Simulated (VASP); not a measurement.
**ZnF2: single point with PBE**

Crystal: ZnF2.

```xyz
3
Lattice="0.0000 2.4927 2.4927 2.4927 0.0000 2.4927 2.4927 2.4927 0.0000" Properties=species:S:1:pos:R:3 pbc="T T T"
Zn    0.0000    0.0000    0.0000
F     1.2463    1.2463    1.2463
F     3.7390    3.7390    3.7390
```

```json
{
  "Program": "VASP 6.6.1",
  "Task": "single point",
  "Functional": "PBE",
  "Potentials or basis": "VASP PAW PBE potentials, release 64 (Zn, F)",
  "Cutoff": "600 eV",
  "k mesh": "6 × 6 × 6",
  "Occupations": "gaussian, width 0.01 eV",
  "Spin": "no spin polarisation"
}
```

| Item | Value |
| --- | --- |
| Pressure | 7.5 GPa |
| Band gap on the k mesh | 3.54 eV, indirect (least direct gap 4.19 eV) |

Levels at points of the mesh, in eV from the valence-band top:
| k point | band 10 | band 11 | band 12 | band 13 | band 14 | band 15 | band 16 | band 17 |
| --- | --- | --- | --- | --- | --- | --- | --- | --- |
| (0.00, 0.00, 0.00) | -1.18 | -0.66 | -0.66 | -0.66 | 3.54 | 12.77 | 12.77 | 12.77 |
| (0.50, 0.00, 0.00) | -2.40 | -2.40 | -0.53 | -0.53 | 7.76 | 10.25 | 15.00 | 15.00 |
| (0.50, 0.50, 0.00) | -2.58 | -0.47 | -0.09 | -0.09 | 8.13 | 10.54 | 12.60 | 15.48 |

Run time: 27 s on 1 thread of Intel Xeon 8259CL, on a shared host, peak memory 0.16 GiB.

A k mesh can miss the band edges. Expect the measured gap to be larger: semilocal functionals such as PBE lack the derivative discontinuity.
